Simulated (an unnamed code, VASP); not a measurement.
# GeSbTe3 in VASP and in the unnamed code

```xyz
5
Lattice="4.8636 0.0000 0.0000 0.0000 4.8636 0.0000 0.0000 0.0000 6.1541" Properties=species:S:1:pos:R:3 pbc="T T T"
Ge    2.4318    2.4318    4.0740
Sb    0.0000    0.0000    0.0000
Te    2.4318    2.4318    0.6517
Te    0.0000    2.4318    3.0771
Te    2.4318    0.0000    3.0771
```

Change from the starting cell: species swapped into the NdBPt3 type (P4mm, No. 99).

Alike in both runs: task relaxation of cell and atoms; functional PBE; k mesh 4 × 4 × 4; occupations gaussian, width 0.1 eV; no spin polarisation.

|  | VASP | unnamed code |
| --- | --- | --- |
| version | VASP 6.6.1 | unnamed code |
| potentials or method | VASP PAW PBE potentials, release 64 (Ge_d, Sb, Te), cutoff 600 eV | scalar-relativistic, plane waves, PAW |
| valence electrons in the cell | 37 | 77 |

|  | VASP | unnamed code | unnamed code less VASP |
| --- | --- | --- | --- |
| gap on the k mesh at the Fermi level, each at its own relaxed structure (eV) | none | none | - |
| relaxed volume (Å³/atom) | 33.75 | 34.35 | +0.596 |
| relaxed length of the cell vector where the two differ most in proportion (Å) | 9.121 | 9.255 | +0.1344 |

A gap of «none» marks a metal or a gap that the smearing closes. VASP's potentials hold 37 valence electrons a cell and the unnamed code's 77, so a difference there can come from the potentials and not from the codes.

Neither program's run includes spin-orbit coupling. Noted on VASP's run: the volume moved by over 15 %.

How long it took:

|  | VASP | unnamed code |
| --- | --- | --- |
| wall time | not given | 6.4 min |
| run on | 1 core | 1 thread |
| processor | Intel Xeon Platinum 8488C (Sapphire Rapids) | Intel Xeon at 2.7 GHz |
| launch command | `mpirun -np 1 vasp_std > vasp.out` | `dft run input.yaml --threads 1 --pin off --max-ram 2560MiB --backend cpu --events-out ev --progress --plain --runs-dir out` |

Each time is that of a single run on a host shared with other jobs, which can slow it. The unnamed code's time covers its whole relaxation, of 30 steps. The unnamed code was a development build.
